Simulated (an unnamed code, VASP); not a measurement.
# One calculation of Li2S, two programs

```
S Li
1.0
     0.00000    2.78643    2.78643
     2.78643    0.00000    2.78643
     2.78643    2.78643    0.00000
S Li
1 2
Direct
  0.00000 0.00000 0.00000
  0.75000 0.75000 0.75000
  0.25000 0.25000 0.25000
```

Alike in both runs: task single point; functional PBEsol; k mesh 8 × 8 × 8; occupations fermi-dirac, width 0.05 eV; no spin polarisation.

```csv
,VASP,unnamed code
version,VASP 6.6.1,unnamed code
potentials or method,"VASP PAW PBE potentials, release 64 (S, Li_sv)",unnamed-code PAW
plane-wave cutoff (eV),750,420
valence electrons in the cell,12,12
```

```csv
,VASP,unnamed code,unnamed code less VASP
gap on the k mesh at the Fermi level (eV),3.17,3.17,0.000
least direct gap on the mesh (eV),4.44,4.44,-0.001
pressure (GPa),2.0,2.0,+0.03
```

VASP's potentials were made for PBE, not for PBEsol. With one functional, cell and mesh, what is left measures potentials, basis and numerics.

Time and hardware:

- unnamed code: 0.89 s of wall time on 1 thread of an Intel Xeon at 2.3 GHz, started by `dft run input.yaml --threads 1 --pin off --max-ram 3584MiB --backend cpu --events-out ev --progress --plain --runs-dir out`.

Each run was timed once on a shared host, so it is rough. A time includes anything else that the run computed. The unnamed code was a development build.
